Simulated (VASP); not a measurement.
A run of VASP 6.6.1 is set up as follows.

INCAR

```
SYSTEM = Ga3C
PREC = Accurate ; ENCUT = 600
EDIFF = 1E-7 ; ISMEAR = 0
SIGMA = 0.1 ; LREAL = .False.
LASPH = .True. ; NELM = 120
ALGO = Normal ; ISIF = 3
LWAVE = .False. ; LCHARG = .False.
GGA = PE ; IBRION = 2
NSW = 100 ; EDIFFG = -0.01
GGA_COMPAT = .False. ; NELMIN = 4
```

Contents of KPOINTS:

```
Automatic mesh
0
Gamma
  12 12 12
  0 0 0
```

Contents of POSCAR:

```
Ga3C
1.0
    0.0000000000      3.1430974439      3.1430974439
    3.1430974439      0.0000000000      3.1430974439
    3.1430974439      3.1430974439      0.0000000000
Ga C
3 1
Direct
    0.5000000000      0.5000000000      0.5000000000
    0.2500000000      0.2500000000      0.2500000000
    0.7500000000      0.7500000000      0.7500000000
    0.0000000000      0.0000000000      0.0000000000
```

Potentials or basis: VASP PAW PBE potentials, release 64 (Ga_d, C).

Launch:

```sh
$ cat potpaw_PBE.64/Ga_d/POTCAR potpaw_PBE.64/C/POTCAR > POTCAR
$ mpirun -np 1 vasp_std > vasp.out
```

(1) Estimate the relaxed volume.

(2) What does it give for the space group after relaxing (to 0.1 Å)?

(3) What does it give for the relaxed cell?

(4) What does it give for the band gap on the k mesh?

Answers

(1) 15.62 Å³/atom.

(2) Fm-3m (No. 225).

(3) a = 4.454 Å, b = 4.454 Å, c = 4.454 Å, α = 60.00°, β = 60.00°, γ = 60.00°.

(4) zero (an odd number of electrons rules out a gap without spin polarisation).

Cost: the PBE cell relaxation behind this (4 atoms in its input) took 5.8 min (wall time) on one MPI rank of virtual AMD Turin. The host was shared with other jobs, which can slow a run.
